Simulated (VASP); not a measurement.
Set up this calculation in VASP 6.6.1, as the native input.

```
Task                   : single point
Functional             : PBE
Potentials or basis    : VASP PAW PBE potentials, release 64 (Cr_pv)
Cutoff                 : 520 eV
k mesh                 : 18 × 18 × 10
Occupations            : gaussian, width 0.1 eV
Spin                   : collinear spin, ferromagnetic start
Starting moments       : [0.61, 0.61] μB
Dipole correction      : no
Further INCAR settings : ALGO = Normal; EDIFF = 1e-06; NBANDS = 23
```

The structure of Cr lies in POSCAR:

```
Cr
1.0
    2.6636307637      0.0000000000      0.0000000000
   -1.3318153819      2.3067719077      0.0000000000
    0.0000000000      0.0000000000      4.2958674800
Cr
2
Direct
    0.3333333333      0.6666666667      0.2500000000
    0.6666666667      0.3333333333      0.7500000000
```

This isn't the form of Cr at room conditions, which is bcc.

This cell differs from its parent crystal: Ti replaced by Cr, lengths x 0.921, strained.

These files were run (other wordings do the same):

INCAR

```
PREC = Accurate ; ENCUT = 520
EDIFF = 1E-6 ; ISMEAR = 0
SIGMA = 0.1 ; LREAL = F
LASPH = T ; NELM = 150
ALGO = Normal ; ISIF = 2
LWAVE = F ; LCHARG = F
ISPIN = 2 ; MAGMOM = 0.61 0.61
LORBIT = 11 ; LMAXMIX = 4
GGA = PE ; NBANDS = 23
```

KPOINTS

```
Automatic mesh
0
Gamma
  18 18 10
```

Potentials or basis: VASP PAW PBE potentials, release 64 (Cr_pv).

Command:

```console
$ cat potpaw_PBE.64/Cr_pv/POTCAR > POTCAR
$ mpirun -np 1 vasp_std > vasp.out
```

It gave:

* Pressure: -18.7 GPa
* Net moment: 1.25 μB per cell
* Site moments: Cr +0.58 μB
* Valence electrons inside the program's atomic spheres: Cr 10.82

Caveat: the cell differs from its parent crystal (Ti replaced by Cr, lengths x 0.921, strained); the stress differs along the axes, from -21 to -13 GPa; an empty level that is flat over the whole mesh can mark a ghost state of the potentials, or a narrow d or f band.

Run time: 6 min on 1 thread of Intel Xeon 8259CL, with other jobs on the host, peak memory 0.29 GiB.
